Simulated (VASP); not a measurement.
Write the native input for VASP 6.6.1 that does the following.

```
Task                   : electric field gradients
Functional             : PBE
Potentials or basis    : VASP PAW PBE potentials, release 64 (Na_pv, S)
Cutoff                 : 520 eV
k mesh                 : 4 × 7 × 4
Occupations            : fermi-dirac, width 0.02 eV
Spin                   : no spin polarisation
Dipole correction      : no
Further INCAR settings : ALGO = Normal; EDIFF = 1e-08; NBANDS = 52
```

The structure of Na2S lies in POSCAR:

```
Na2S
1.0
    7.0639744700      0.0000000000      0.0000000000
    0.0000000000      4.2926825200      0.0000000000
    0.0000000000      0.0000000000      8.3111071100
Na S
8 4
Direct
    0.6449810000      0.2500000000      0.0729390800
    0.9789736200      0.7500000000      0.1679627500
    0.4789736200      0.7500000000      0.3320372500
    0.8550190000      0.7500000000      0.5729390800
    0.0210263800      0.2500000000      0.8320372500
    0.3550190000      0.7500000000      0.9270609200
    0.1449810000      0.2500000000      0.4270609200
    0.5210263800      0.2500000000      0.6679627500
    0.2531072000      0.2500000000      0.1123358000
    0.7531072000      0.2500000000      0.3876642000
    0.2468928000      0.7500000000      0.6123358000
    0.7468928000      0.7500000000      0.8876642000
```

One way to write it, as run:

INCAR

```
PREC = Accurate
ENCUT = 520
EDIFF = 1E-8
ISMEAR = -1
SIGMA = 0.02
LREAL = F
LASPH = T
NELM = 100
ALGO = Normal
ISIF = 2
LWAVE = F
LCHARG = F
GGA = PE
LEFG = T
NBANDS = 52
LUSENCCL = F
```

KPOINTS

```
regular mesh
0
Gamma
  4 7 4
```

Potentials or basis: VASP PAW PBE potentials, release 64 (Na_pv, S).

Launch:

```sh
$ cat potpaw_PBE.64/Na_pv/POTCAR potpaw_PBE.64/S/POTCAR > POTCAR
$ mpirun -np 1 vasp_std > vasp.out
```

Results of the run:

* Pressure: 1.1 GPa
* Largest force: 0.021 eV/Å
* Band gap on the k mesh: 2.26 eV, direct

Caveat: without QUAD_EFG the Cq values of the log hold for a quadrupole moment of 1 mb, not for the nuclei.

Wall time 3 min on 1 × NVIDIA H100 80GB with 1 thread of AMD EPYC 7R13 Processor (Zen 3), with other jobs on the host, peak memory 1.6 GiB.
